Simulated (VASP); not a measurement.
# WS2 in VASP: a series of runs, part 3 of 3

VASP 6.6.1. The steps go on from the part before.

## Step 6: Relaxation of cell and atoms, PBEsol+D4

This run uses another cell than the first one.

The input, INCAR:

```
SYSTEM = WS2
PREC = Accurate ; ENCUT = 600
EDIFF = 1E-6 ; ISMEAR = -1
SIGMA = 0.05 ; LREAL = .False.
LASPH = .True. ; NELM = 100
ALGO = Normal ; ISIF = 3
LWAVE = .False. ; LCHARG = .False.
GGA = PS ; IVDW = 13
IBRION = 2 ; NSW = 60
EDIFFG = -0.01
```

The input, KPOINTS:

```
Automatic mesh
0
Gamma
  10 10 2
  0 0 0
```

The input, POSCAR:

```
WS2
1.0
    3.1835163552      0.0000000000      0.0000000000
   -1.5917581776      2.7570060369      0.0000000000
    0.0000000000      0.0000000000     16.9505778900
W S
1 2
Direct
    0.0000000000      0.0000000000      0.0000000000
    0.3333333333      0.6666666667      0.0920005100
    0.3333333333      0.6666666667      0.9079994900
```

Potentials or basis: VASP PAW PBE potentials, release 64 (W_sv, S).

Launch:

```console
$ cat potpaw_PBE.64/W_sv/POTCAR potpaw_PBE.64/S/POTCAR > POTCAR
$ mpirun -np 1 vasp_std > vasp.out
```

OUTCAR:

```text
SYSTEM = WS2
   PREC = Accurate
   ENCUT = 600
   EDIFF = 1E-6
   ISMEAR = -1
   LREAL = .False.
   LASPH = .True.
   NELM = 100
   ISIF = 3
   GGA = PS
   IVDW = 13
   IBRION = 2
   NSW = 60
   EDIFFG = -0.01

 ion  position               nearest neighbor table
   1  0.000  0.000  0.000-   2 2.41   3 2.41   2 2.41   3 2.41   2 2.41   3 2.41
   2  0.333  0.667  0.092-   1 2.41   1 2.41   1 2.41
   3  0.333  0.667  0.908-   1 2.41   1 2.41   1 2.41

  LATTYP: Found a hexagonal cell.
 ALAT       =     3.1835163552
 C/A-ratio  =     5.3244827413

  Lattice vectors:

 A1 = (   3.1835163552,   0.0000000000,   0.0000000000)
 A2 = (  -1.5917581776,   2.7570060369,   0.0000000000)
 A3 = (   0.0000000000,   0.0000000000,  16.9505778900)

Analysis of symmetry for initial positions (statically):
=====================================================================
 Subroutine PRICEL returns:
 Original cell was already a primitive cell.

 Routine SETGRP: Setting up the symmetry group for a
 hexagonal supercell.

 Subroutine GETGRP returns: Found 12 space group operations
 (whereof 12 operations were pure point group operations)
 out of a pool of 24 trial point group operations.

The static configuration has the point symmetry D_3h.

Analysis of symmetry for dynamics (positions and initial velocities):
=====================================================================
 Subroutine PRICEL returns:
 Original cell was already a primitive cell.

 Routine SETGRP: Setting up the symmetry group for a
 hexagonal supercell.

 Subroutine GETGRP returns: Found 12 space group operations
 (whereof 12 operations were pure point group operations)
 out of a pool of 24 trial point group operations.

The dynamic configuration has the point symmetry D_3h.

 Subroutine INISYM returns: Found 12 space group operations
 (whereof 12 operations are pure point group operations),
 and found     1 'primitive' translations

----------------------------------------------------------------------------------------

                                     Primitive cell

  volume of cell :     148.7748
[... 104 lines left out ...]
   EMIN   =  10.00;   EMAX   =-10.00  energy-range for DOS
   EFERMI =   0.00;   METHOD = LEGACY
   ISMEAR =    -1;   SIGMA  =   0.05  broadening in eV -4-tet -1-fermi 0-gaus
   EFERMI_NEDOS =   21; number of points for ismear=-14 and -15
   IALGO  =     38    algorithm
   IMIX   =      4    mixing-type and parameters
     AMIX     =   0.40;   BMIX     =  1.00
     AMIX_MAG =   1.60;   BMIX_MAG =  1.00
  volume/ion in A,a.u.               =      49.59       334.66
  Fermi-wavevector in a.u.,A,eV,Ry     =   0.915285  1.729637 11.398226  0.837746
  Thomas-Fermi vector in A             =   2.040009
   LORBIT       =      0    0 simple, 1 ext, 2 COOP (PROOUT), +10 PAW based schemes
   GGA     = PS    functional components
   LHFCALC =     F    Hartree Fock is set to
   AEXX    =    0.0000 exact exchange contribution
   IVDW    =    13    specifies the selected vdW correction
   LEPSILON=     F    determine dielectric tensor
   LRPA    =     F    only Hartree local field effects (RPA)
 conjugate gradient relaxation of ions
 non-spin polarized calculation
  energy-cutoff  :      600.00
  volume of cell :      148.77
 maximum number of plane-waves:      5005
 NGX is ok and might be reduce to    28
   NGX = 13   NGY = 13   NGZ = 67

--------------------------------------- Ionic step        1  -------------------------------------------

 number of electron      25.9999999 magnetization

 Free energy of the ion-electron system (eV)
  ---------------------------------------------------
  ext. energy  EPLUGINS =         0.00000000
  ---------------------------------------------------
  free energy    TOTEN  =       -25.23638047 eV

  energy without entropy =      -25.23638047  energy(sigma->0) =      -25.23638047

------------------------ aborting loop because EDIFF is reached ----------------------------------------

  DFT-D4 for vdW energy calculation

  Edisp (eV):   -0.50990
[... 32 lines left out ...]
--------------------------------------- Ionic step        2  -------------------------------------------

 number of electron      25.9999999 magnetization

 E-fermi :   0.0601     XC(G=0):  -4.6600

 val. band max:       -1.1334511101   @ k =   0.0000   0.0000   0.5000
 cond. band min:       1.2425417497   @ k =   0.2000   0.1000   0.0000
 fundamental gap:      2.3759928599
 Fermi energy:         0.0601026049

 k-point     1 :       0.0000    0.0000    0.0000
  band No.  band energies     occupation
      1     -74.7360      2.00000
      2     -39.0862      2.00000
      3     -38.8327      2.00000
      4     -38.8327      2.00000
      5     -16.1868      2.00000
      6     -14.3213      2.00000
[... 593 lines left out ...]
--------------------------------------- Ionic step        5  -------------------------------------------

 number of electron      26.0000002 magnetization

 Free energy of the ion-electron system (eV)
  ---------------------------------------------------
  ext. energy  EPLUGINS =         0.00000000
  ---------------------------------------------------
  free energy    TOTEN  =       -25.24799261 eV

  energy without entropy =      -25.24799261  energy(sigma->0) =      -25.24799261

 E-fermi :  -0.1616     XC(G=0):  -4.5795

 val. band max:       -1.2710649987   @ k =   0.3000   0.3000   0.5000
 cond. band min:       0.9796534044   @ k =   0.2000   0.1000   0.0000
 fundamental gap:      2.2507184032
 Fermi energy:        -0.1616152681

 k-point     1 :       0.0000    0.0000    0.0000
  band No.  band energies     occupation
      1     -75.0047      2.00000
      2     -39.2946      2.00000
      3     -39.0836      2.00000
      4     -39.0836      2.00000
      5     -16.0527      2.00000
      6     -14.3616      2.00000
[... 505 lines left out ...]
  FREE ENERGIE OF THE ION-ELECTRON SYSTEM (eV)
  ---------------------------------------------------
  free  energy   TOTEN  =       -25.7739920727 eV

  energy  without entropy=      -25.7739920726  energy(sigma->0) =      -25.77399207

 reached required accuracy - stopping structural energy minimisation
```

OSZICAR:

```text
N       E                     dE             d eps       ncg     rms          rms(c)
DAV:   1     0.192572101375E+03    0.19257E+03   -0.13178E+04  1160   0.145E+03
DAV:   2    -0.116579530847E+02   -0.20423E+03   -0.19997E+03  1244   0.312E+02
DAV:   3    -0.263260640418E+02   -0.14668E+02   -0.14602E+02  1331   0.797E+01
[... 77 lines left out ...]
DAV:   8    -0.252479530656E+02   -0.37431E-04   -0.83671E-06  1124   0.120E-02    0.396E-03
DAV:   9    -0.252479770688E+02   -0.24003E-04   -0.43784E-06  1050   0.747E-03    0.141E-03
DAV:  10    -0.252479891631E+02   -0.12094E-04   -0.27406E-06   956   0.461E-03    0.156E-03
DAV:  11    -0.252479921367E+02   -0.29736E-05   -0.70321E-07   949   0.229E-03    0.407E-04
DAV:  12    -0.252479926070E+02   -0.47031E-06   -0.15244E-07   791   0.118E-03
   5 F= -.25773992E+02 E0= -.25773992E+02  d E =-.605871E-02
```

Wall time 9.8 min (1 thread of Intel Xeon Platinum 8488C (Sapphire Rapids), shared host); peak memory 0.39 GiB.

Results:

```
Free energy                           : -25.7740 eV
Relaxed cell                          : a = 3.132 Å, b = 3.132 Å, c = 17.026 Å, α = 90.00°, β = 90.00°, γ = 120.00°
Space group after relaxing (to 0.1 Å) : P-6m2 (No. 187)
Energy gained by relaxing             : 9.2 meV/atom
Ionic steps                           : 5
Largest force after relaxing          : 0.006 eV/Å
Band gap on the k mesh                : 2.25 eV (least direct gap 2.35 eV)
Dispersion energy per atom            : -0.175 eV
```

Forces in eV/Å, atoms in the order of the input:
```
W    0.000  0.000  0.000
S    0.000  0.000 -0.006
S    0.000  0.000  0.006
```

The path:
```csv
step,energy change (eV),largest force (eV/Å),pressure (GPa),volume (Å³)
1,0.0000,0.1483,-1.44,148.77
2,0.0319,0.9911,3.06,139.35
3,-0.0216,0.2695,0.16,145.02
4,-0.0266,0.1184,-0.10,144.49
5,-0.0277,0.0059,-0.02,144.65
```

Final structure:
```yaml
crystal:
  lattice:
    - [3.13212, 0.00000, 0.00000]
    - [-1.56606, 2.71249, 0.00000]
    - [0.00000, 0.00000, 17.02600]
  atoms:
    - { symbol: W, position: [0.00000, 0.00000, 0.00000] }
    - { symbol: S, position: [0.33333, 0.66667, 0.09227] }
    - { symbol: S, position: [0.33333, 0.66667, 0.90773] }
```

Caveat: there is no dipole correction, which matters where the two faces differ; the PAW data sets were made with another functional, which shifts forces and pressure a little; spin-orbit coupling is left out, which moves the levels of the heavy elements.

## Step 7: Overview

| task | level | cell | cutoff (eV) | gap on the mesh (eV) | relaxed volume (Å³/atom) | largest force (eV/Å) |
| --- | --- | --- | --- | --- | --- | --- |
| single point | PBEsol | a = 3.146, b = 3.146, c = 16.953 Å, angles 90.0, 90.0, 120.0°, 3 atoms, atomic positions A | 520 | 2.25 | - | 0.02 |
| single point | PBEsol+D3(BJ) | a = 3.184, b = 3.184, c = 16.951 Å, angles 90.0, 90.0, 120.0°, 3 atoms, atomic positions B | 520 | 1.99 | - | 0.15 |
| relaxation of cell and atoms | PBEsol | relaxed from a = 3.184, b = 3.184, c = 16.951 Å, angles 90.0, 90.0, 120.0°, 3 atoms, atomic positions B | 600 | 2.25 | 48.61 | - |
| relaxation of cell and atoms | PBEsol+D3(BJ) | relaxed from a = 3.184, b = 3.184, c = 16.951 Å, angles 90.0, 90.0, 120.0°, 3 atoms, atomic positions B | 600 | 2.24 | 48.00 | - |
| relaxation of cell and atoms | PBEsol+D4 | relaxed from a = 3.184, b = 3.184, c = 16.951 Å, angles 90.0, 90.0, 120.0°, 3 atoms, atomic positions B | 600 | 2.25 | 48.22 | 0.01 |

Alike in all rows: potentials or basis VASP PAW PBE potentials, release 64 (W_sv, S); no spin polarisation; k mesh 10 × 10 × 2; smearing fermi-dirac 0.05 eV.

Caveats: there is no dipole correction, which matters where the two faces differ; the PAW data sets were made with another functional, which shifts forces and pressure a little; spin-orbit coupling is left out, which moves the levels of the heavy elements; three body term missing (at least some runs).

Absolute energies hang on the potentials; compare differences alone.
